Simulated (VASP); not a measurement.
# Be3CdO4: relaxation of cell and atoms with PBE

Crystal: Be3CdO4.

```
CELL_PARAMETERS angstrom
4.54740 0.00000 0.00000
0.00000 4.54740 0.00000
0.00000 0.00000 4.54740
ATOMIC_POSITIONS crystal
Be 0.50000 0.00000 0.00000
Be 0.00000 0.50000 0.00000
Be 0.00000 0.00000 0.50000
Cd 0.00000 0.00000 0.00000
O 0.00000 0.50000 0.50000
O 0.50000 0.00000 0.50000
O 0.50000 0.50000 0.00000
O 0.50000 0.50000 0.50000
```

The cell was generated, and may not be a known phase.

```
Program                : VASP 6.6.1
Task                   : relaxation of cell and atoms
Functional             : PBE
Potentials or basis    : VASP PAW PBE potentials, release 64 (Be, Cd, O)
Cutoff                 : 600 eV
k mesh                 : 3 × 3 × 3
Occupations            : gaussian, width 0.15 eV
Spin                   : no spin polarisation
Dipole correction      : no
Further INCAR settings : ALGO = Normal; EDIFF = 1e-07; IBRION = 2; EDIFFG = -0.08; NSW = 36; ISIF = 3
```

| Property | Result |
| --- | --- |
| Relaxed volume | 10.17 Å³/atom |
| Relaxed cell | a = 4.333 Å, b = 4.333 Å, c = 4.333 Å, α = 90.00°, β = 90.00°, γ = 90.00° |
| Space group after relaxing (to 0.1 Å) | Pm-3m (No. 221) |
| Energy gained by relaxing | 65.1 meV/atom |
| Ionic steps | 3 |
| Pressure after relaxing | -0.1 GPa |
| Band gap on the k mesh | zero (bands 21 and 22 overlap by 1.29 eV) |

The path:
```csv
step,energy change (eV),largest force (eV/Å),pressure (GPa),volume (Å³)
1,0.0000,0.0000,-11.55,94.03
2,-0.5098,0.0000,-2.12,82.97
3,-0.5211,0.0000,-0.11,81.37
```

Final structure:
```yaml
crystal:
  lattice:
    - [4.33328, 0.00000, 0.00000]
    - [0.00000, 4.33328, 0.00000]
    - [0.00000, 0.00000, 4.33328]
  atoms:
    - { symbol: Be, position: [0.50000, 0.00000, 0.00000] }
    - { symbol: Be, position: [0.00000, 0.50000, 0.00000] }
    - { symbol: Be, position: [0.00000, 0.00000, 0.50000] }
    - { symbol: Cd, position: [0.00000, 0.00000, 0.00000] }
    - { symbol: O, position: [0.00000, 0.50000, 0.50000] }
    - { symbol: O, position: [0.50000, 0.00000, 0.50000] }
    - { symbol: O, position: [0.50000, 0.50000, 0.00000] }
    - { symbol: O, position: [0.50000, 0.50000, 0.50000] }
```

Levels at points of the mesh, in eV from the Fermi level:
| k point | band 16 | band 17 | band 18 | band 19 | band 20 | band 21 | band 22 | band 23 | band 24 | band 25 |
| --- | --- | --- | --- | --- | --- | --- | --- | --- | --- | --- |
| (0.00, 0.00, 0.00) | -3.82 | -3.40 | -3.40 | -3.40 | 1.20 | 1.20 | 1.20 | 1.60 | 1.60 | 1.60 |

Run time: 55 s on 1 thread of Intel Xeon 8481C (shared host), peak memory 0.22 GiB.

Caveat: the k points lie up to 0.48 Å⁻¹ apart in the final cell, too coarse for converged energies and pressures of a metal.
